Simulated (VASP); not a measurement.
# BP in VASP: a series of runs

BP is run at these levels: PBEsol; tasks: single point.

Program: VASP 6.6.1. These are calculated values, not measurements. Logs are shortened: lines on timing, memory, paths and dates and some standing lists are left out, and cuts for length are marked.

### Step 1. The cell of the first run

The structure is orthorhombic, space group Imm2 (No. 44). Conventional cell: a = 3.196 Å, b = 3.244 Å, c = 4.504 Å, α = 90.00°, β = 90.00°, γ = 90.00°. B (site symmetry mm2) has 4 P at 1.96 to 1.97 Å within 2.6 Å. Within 2.6 Å of P (site symmetry mm2) lie 4 B at 1.96 to 1.97 Å.

### Step 2. Single point, PBEsol (uniaxial strain along a: +1.5 %, then relaxed in part)

Input file INCAR:

```
ALGO = Normal
EDIFF = 1E-6
ENCUT = 520
GGA = PS
ISIF = 2
ISMEAR = 0
LASPH = T
LCHARG = T
LELF = T
LREAL = F
LVHAR = T
LWAVE = F
NBANDS = 16
NELM = 60
PREC = Accurate
SIGMA = 0.02
```

Input file KPOINTS:

```
k-points
0
Gamma
  8 8 6
```

Input file POSCAR:

```
BP
1.0
    2.2940022660      2.2940022660      0.0000000000
   -2.2595833005      2.2595833005      0.0000000000
    0.0000000000      0.0000000000      4.5040193782
B P
2 2
Direct
    0.0000000000      0.0000000000     -0.0006711870
    0.5000000000      0.5000000000      0.4993288130
    0.5000000000      0.0000000000      0.7506711870
    0.0000000000      0.5000000000      0.2506711870
```

Potentials or basis: VASP PAW PBE potentials, release 64 (B, P).

Command:

```
$ cat potpaw_PBE.64/B/POTCAR potpaw_PBE.64/P/POTCAR > POTCAR
$ mpirun -np 1 vasp_std > vasp.out
```

OUTCAR:

```text
EDIFF = 1E-6
   ENCUT = 520
   GGA = PS
   ISIF = 2
   ISMEAR = 0
   LASPH = T
   LREAL = F
   NELM = 60
   PREC = Accurate

 ion  position               nearest neighbor table
   1  0.000  0.000  0.999-   4 1.96   4 1.96   3 1.97   3 1.97
   2  0.500  0.500  0.499-   3 1.96   3 1.96   4 1.97   4 1.97
   3  0.500  0.000  0.751-   2 1.96   2 1.96   1 1.97   1 1.97
   4  0.000  0.500  0.251-   1 1.96   1 1.96   2 1.97   2 1.97

  LATTYP: Found a simple orthorhombic cell.
 ALAT       =     3.1955333489
 B/A-ratio  =     1.0152324393
 C/A-ratio  =     1.4094734388

  Lattice vectors:

 A1 = (   2.2595833005,  -2.2595833005,   0.0000000000)
 A2 = (   2.2940022660,   2.2940022660,   0.0000000000)
 A3 = (   0.0000000000,   0.0000000000,   4.5040193782)

Analysis of symmetry for initial positions (statically):
=====================================================================
 Subroutine PRICEL returns following result:

  LATTYP: Found a body centered orthorhombic cell.
 ALAT       =     3.1955333489
 B/A-ratio  =     1.0152324393
 C/A-ratio  =     1.4094734388

  Lattice vectors:

 A1 = (   2.2767927832,   0.0172094827,  -2.2520096891)
 A2 = (  -2.2767927832,  -0.0172094827,  -2.2520096891)
 A3 = (   0.0172094827,   2.2767927832,   2.2520096891)

   2 primitive cells build up your supercell.

 Routine SETGRP: Setting up the symmetry group for a
 simple orthorhombic supercell.

 Subroutine GETGRP returns: Found  4 space group operations
 (whereof  4 operations were pure point group operations)
 out of a pool of  8 trial point group operations.

The static configuration has the point symmetry C_2v.

Analysis of symmetry for dynamics (positions and initial velocities):
=====================================================================
 Subroutine PRICEL returns following result:

  LATTYP: Found a body centered orthorhombic cell.
 ALAT       =     3.1955333489
 B/A-ratio  =     1.0152324393
 C/A-ratio  =     1.4094734388

  Lattice vectors:

 A1 = (   2.2767927832,   0.0172094827,  -2.2520096891)
 A2 = (  -2.2767927832,  -0.0172094827,  -2.2520096891)
 A3 = (   0.0172094827,   2.2767927832,   2.2520096891)

   2 primitive cells build up your supercell.

 Routine SETGRP: Setting up the symmetry group for a
 simple orthorhombic supercell.

 Subroutine GETGRP returns: Found  4 space group operations
 (whereof  4 operations were pure point group operations)
 out of a pool of  8 trial point group operations.

The dynamic configuration has the point symmetry C_2v.

 Subroutine INISYM returns: Found  4 space group operations
 (whereof  4 operations are pure point group operations),
 and found     2 'primitive' translations

----------------------------------------------------------------------------------------

                                     Primitive cell

  volume of cell :      23.3465

  direct lattice vectors                    reciprocal lattice vectors
     2.276792783  0.017209483 -2.252009689     0.217959680  0.217959680 -0.222023912
    -2.276792783 -0.017209483 -2.252009689    -0.221279738  0.221279738 -0.222023912
     0.017209483  2.276792783  2.252009689    -0.003320058  0.439239418  0.000000000

  length of vectors
     3.202441129  3.202441129  3.202441129     0.379878219  0.383697878  0.439251965

  position of ions in fractional coordinates (direct lattice)
     0.000671187  0.000671187  0.000000000
     0.749328813  0.249328813  0.500000000

  ion indices of the primitive-cell ions
   primitive index   ion index
                 1           1
                 2           3

----------------------------------------------------------------------------------------

 KPOINTS: k-points

Automatic generation of k-mesh.
 Grid dimensions read from file:
 generate k-points for:    8    8    6

 Generating k-lattice:

  Cartesian coordinates                     Fractional coordinates (reciprocal lattice)
     0.027244960  0.027244960  0.000000000     0.125000000  0.000000000  0.000000000
    -0.027659967  0.027659967  0.000000000     0.000000000  0.125000000  0.000000000
     0.000000000  0.000000000  0.037003985     0.000000000  0.000000000  0.166666667

  Length of vectors
     0.038530192  0.039117101  0.037003985

  Shift w.r.t. Gamma in fractional coordinates (k-lattice)
     0.000000000  0.000000000  0.000000000

 Subroutine IBZKPT returns following result:
 ===========================================

 Found    100 irreducible k-points:

 Following reciprocal coordinates:
            Coordinates               Weight
  0.000000  0.000000  0.000000      1.000000
  0.125000  0.000000  0.000000      2.000000
  0.250000  0.000000  0.000000      2.000000
  0.375000  0.000000  0.000000      2.000000
  0.500000  0.000000  0.000000      1.000000
  0.000000  0.125000  0.000000      2.000000
[... 16 lines left out ...]
  0.250000  0.500000  0.000000      2.000000
  0.375000  0.500000  0.000000      2.000000
 [... further k-points ...]
   k-points           NKPTS =    100   k-points in BZ     NKDIM =    100   number of bands    NBANDS=     16
   number of dos      NEDOS =    301   number of ions     NIONS =      4
   total plane-waves  NPLWV =  20736
   dimension x,y,z NGX =    24 NGY =   24 NGZ =   36
   dimension x,y,z NGXF=    48 NGYF=   48 NGZF=   72
   ions per type =               2   2
   NGX,Y,Z   is equivalent  to a cutoff of  12.30, 12.49, 13.29 a.u.
   NGXF,Y,Z  is equivalent  to a cutoff of  24.60, 24.97, 26.58 a.u.
 SYSTEM =  unknown system
   PREC   = accura    normal or accurate (medium, high low for compatibility)
   ISTART =      0    job   : 0-new  1-cont  2-samecut
   ICHARG =      2    charge: 1-file 2-atom 10-const
   ISPIN  =      1    spin polarized calculation?
   LNONCOLLINEAR =      F non collinear calculations
   LSORBIT =      F    spin-orbit coupling
   LASPH  =      T    aspherical Exc in radial PAW
   ENCUT  =  520.0 eV  38.22 Ry    6.18 a.u.   6.03  5.94  8.37*2*pi/ulx,y,z
   NELM   =     60;   NELMIN=  2; NELMDL= -5     # of ELM steps
   EDIFF  = 0.1E-05   stopping-criterion for ELM
   LREAL  =      F    real-space projection
   EDIFFG = 0.1E-04   stopping-criterion for IOM
   NSW    =      0    number of steps for IOM
   IBRION =     -1    ionic relax: 0-MD 1-quasi-New 2-CG
   NFREE  =      0    steps in history (QN), initial steepest desc. (CG)
   ISIF   =      2    stress and relaxation
   ISYM   =      2    0-nonsym 1-usesym 2-fastsym
   POTIM  = 0.5000    time-step for ionic-motion
   TEBEG  =    0.0;   TEEND  =   0.0 temperature during run
   PSTRESS=    0.0 pullay stress
   NELECT =      16.0000    total number of electrons
   NUPDOWN=      -1.0000    fix difference up-down
   EMIN   =  10.00;   EMAX   =-10.00  energy-range for DOS
   EFERMI =   0.00;   METHOD = LEGACY
   ISMEAR =     0;   SIGMA  =   0.02  broadening in eV -4-tet -1-fermi 0-gaus
   EFERMI_NEDOS =   21; number of points for ismear=-14 and -15
   IALGO  =     38    algorithm
   IMIX   =      4    mixing-type and parameters
     AMIX     =   0.40;   BMIX     =  1.00
     AMIX_MAG =   1.60;   BMIX_MAG =  1.00
  volume/ion in A,a.u.               =      11.67        78.78
  Fermi-wavevector in a.u.,A,eV,Ry     =   1.145594  2.164858 17.856086  1.312385
  Thomas-Fermi vector in A             =   2.282282
   LORBIT       =      0    0 simple, 1 ext, 2 COOP (PROOUT), +10 PAW based schemes
   GGA     = PS    functional components
   LHFCALC =     F    Hartree Fock is set to
   AEXX    =    0.0000 exact exchange contribution
   IVDW    =     0    specifies the selected vdW correction
   LEPSILON=     F    determine dielectric tensor
   LRPA    =     F    only Hartree local field effects (RPA)
 non-spin polarized calculation
 Gauss-broadening in eV      SIGMA  =   0.02
  energy-cutoff  :      520.00
  volume of cell :       46.69
 maximum number of plane-waves:      1280
   NGX = 13   NGY = 11   NGZ = 17

 number of electron      15.9999997 magnetization

 Free energy of the ion-electron system (eV)
  ---------------------------------------------------
  ext. energy  EPLUGINS =         0.00000000
  ---------------------------------------------------
  free energy    TOTEN  =       -27.33492020 eV

  energy without entropy =      -27.33492020  energy(sigma->0) =      -27.33492020

 E-fermi :   7.6072     XC(G=0): -11.0490

 val. band max:        7.4818875898   @ k =   0.0000   0.0000   0.0000
 cond. band min:       8.4214595330   @ k =   0.0000   0.0000   0.1667
 fundamental gap:      0.9395719432
 Fermi energy:         7.6071792353

 k-point     1 :       0.0000    0.0000    0.0000
  band No.  band energies     occupation
      1      -8.0905      2.00000
      2      -3.1412      2.00000
      3      -1.1221      2.00000
      4       3.0668      2.00000
      5       3.3172      2.00000
      6       7.3168      2.00000
[... 8 lines left out ...]
     15      18.6660      0.00000
     16      19.4428      0.00000

 k-point     2 :       0.1250    0.0000    0.0000
  band No.  band energies     occupation
      1      -7.9068      2.00000
      2      -3.1010      2.00000
      3      -1.0070      2.00000
      4       2.1638      2.00000
      5       3.4703      2.00000
      6       6.2134      2.00000
[... 8 lines left out ...]
     15      18.3613      0.00000
     16      18.7126      0.00000

 k-point     3 :       0.2500    0.0000    0.0000
  band No.  band energies     occupation
      1      -7.3618      2.00000
      2      -3.2322      2.00000
      3      -0.7057      2.00000
      4       1.0895      2.00000
      5       3.9165      2.00000
      6       4.3245      2.00000
[... 8 lines left out ...]
     15      17.1112      0.00000
     16      17.2169      0.00000

 k-point     4 :       0.3750    0.0000    0.0000
  band No.  band energies     occupation
      1      -6.4787      2.00000
      2      -4.0702      2.00000
      3      -0.1203      2.00000
      4       1.1985      2.00000
      5       2.5078      2.00000
      6       3.4995      2.00000
[... 8 lines left out ...]
     15      16.1615      0.00000
     16      16.8631      0.00000
[... 324 lines left out ...]
 k-point    22 :       0.1250    0.5000    0.0000
  band No.  band energies     occupation
      1      -5.0403      2.00000
      2      -5.0403      2.00000
      3       0.9231      2.00000
      4       0.9231      2.00000
      5       2.3310      2.00000
      6       2.3310      2.00000
[... 8 lines left out ...]
     15      16.3547      0.00000
     16      16.3547      0.00000

 k-point    23 :       0.2500    0.5000    0.0000
  band No.  band energies     occupation
      1      -4.5370      2.00000
      2      -4.5370      2.00000
      3       0.5391      2.00000
      4       0.5391      2.00000
      5       2.6842      2.00000
      6       2.6842      2.00000
[... 8 lines left out ...]
     15      17.9800      0.00000
     16      17.9800      0.00000

 k-point    24 :       0.3750    0.5000    0.0000
  band No.  band energies     occupation
      1      -3.7839      2.00000
      2      -3.7839      2.00000
      3      -0.4969      2.00000
      4      -0.4969      2.00000
      5       3.1059      2.00000
      6       3.1059      2.00000
[... 8 lines left out ...]
     15      19.1277      0.00000
     16      19.1277      0.00000

 [... further k-points ...]
[... 5 lines left out ...]
  --------------------------------------------------------------------------------------
  -------------------------------------------------------------------------------------
  Total       -0.7674584     -0.7674584      0.0303904     -0.8041126      0.0000000      0.0000000
  in kB      -26.3337664    -26.3337664      1.0427853    -27.5914797      0.0000000      0.0000000
  external PRESSURE =     -17.2082492 kB  Pullay stress =       0.0000000 kB

 VOLUME and BASIS-vectors are now :
 -----------------------------------------------------------------------------
  energy-cutoff  :      520.00
  volume of cell :       46.69
      direct lattice vectors                 reciprocal lattice vectors
     2.294002266  2.294002266  0.000000000     0.217959680  0.217959680  0.000000000
    -2.259583301  2.259583301  0.000000000    -0.221279738  0.221279738  0.000000000
     0.000000000  0.000000000  4.504019378     0.000000000  0.000000000  0.222023912

 POSITION                                       TOTAL-FORCE (eV/Angst)
 -----------------------------------------------------------------------------------
      0.00000      0.00000      4.50100         0.000000     -0.000000     -0.000445
      0.01721      2.27679      2.24899        -0.000000      0.000000     -0.000445
      1.14700      1.14700      3.38104        -0.000000     -0.000000      0.000445
     -1.12979      1.12979      1.12903        -0.000000     -0.000000      0.000445
 -----------------------------------------------------------------------------------
    total drift:                               -0.000000      0.000000      0.000024

  FREE ENERGIE OF THE ION-ELECTRON SYSTEM (eV)
  ---------------------------------------------------
  free  energy   TOTEN  =       -27.3349201989 eV

  energy  without entropy=      -27.3349201989  energy(sigma->0) =      -27.33492020
```

Run time: 16 s. Hardware: 1 thread of Intel Xeon 6975P-C (Granite Rapids), shared host; peak memory 0.18 GiB.

Results:

| Quantity | Value |
| --- | --- |
| Free energy | -27.3349 eV |
| Pressure | -1.7 GPa |
| Band gap on the k mesh | 0.94 eV |

Caveat: the cell differs from its parent crystal (uniaxial strain along a: +1.5 %, then relaxed in part); the PAW data sets were made with another functional, which shifts forces and pressure a little.

### Step 3. Single point, PBEsol (uniaxial strain along a: +1.5 %)

Input file INCAR:

```
  ALGO = Normal
  EDIFF = 1E-6
  ENCUT = 520
  GGA = PS
  ISIF = 2
  ISMEAR = 0
  LASPH = T
  LCHARG = F
  LREAL = F
  LWAVE = F
  NBANDS = 16
  NELM = 100
  PREC = Accurate
  SIGMA = 0.02
```

KPOINTS is that of step 2.

Input file POSCAR:

```
BP
1.0
    2.2940022660      2.2940022660      0.0000000000
   -2.2516253768      2.2516253768      0.0000000000
    0.0000000000      0.0000000000      4.5032507536
B P
2 2
Direct
    0.0000000000      0.0000000000      0.0000000000
    0.5000000000      0.5000000000      0.5000000000
    0.5000000000      0.0000000000      0.7500000000
    0.0000000000      0.5000000000      0.2500000000
```

Potentials or basis: VASP PAW PBE potentials, release 64 (B, P).

Command:

```
$ cat potpaw_PBE.64/B/POTCAR potpaw_PBE.64/P/POTCAR > POTCAR
$ mpirun -np 1 vasp_std > vasp.out
```

Run time: 17 s. Hardware: 1 thread of Intel Xeon 6975P-C (Granite Rapids), shared host; peak memory 0.18 GiB.

It converged, with:

| Quantity | Value |
| --- | --- |
| Free energy | -27.3329 eV |
| Pressure | -1.1 GPa |
| Largest force | 0.145 eV/Å |
| Band gap on the k mesh | 0.96 eV |

Forces in eV/Å, atoms in the order of the input:
```
B    0.000  0.000 -0.145
B    0.000  0.000 -0.145
P    0.000  0.000  0.145
P    0.000  0.000  0.145
```

Stress tensor (GPa, compression positive):
```
-1.84 -3.84  0.00
-3.84 -1.84  0.00
 0.00  0.00  0.48
```

Levels at points of the mesh, in eV from the valence-band top:
```tsv
k point	band 6	band 7	band 8	band 9	band 10	band 11
(0.00, 0.00, 0.00)	-0.11	-0.06	0.00	1.01	1.46	3.14
(0.50, 0.00, 0.00)	-5.36	-2.02	-2.02	3.74	3.74	6.42
(0.00, 0.50, 0.00)	-5.29	-2.14	-2.14	3.54	3.54	6.18
(0.50, 0.50, 0.00)	-4.19	-4.17	-4.17	1.20	1.20	1.50
(0.00, 0.00, 0.50)	-2.99	-2.76	-2.76	1.60	1.60	4.78
(0.50, 0.00, 0.50)	-1.83	-1.70	-1.70	3.83	3.83	4.58
(0.00, 0.50, 0.50)	-1.94	-1.84	-1.84	3.54	3.54	4.40
(0.50, 0.50, 0.50)	-5.83	-5.63	-5.63	5.28	5.28	6.71
```

Caveat: the cell differs from its parent crystal (uniaxial strain along a: +1.5 %); the PAW data sets were made with another functional, which shifts forces and pressure a little.

(Part 1 of 3 ends here.)
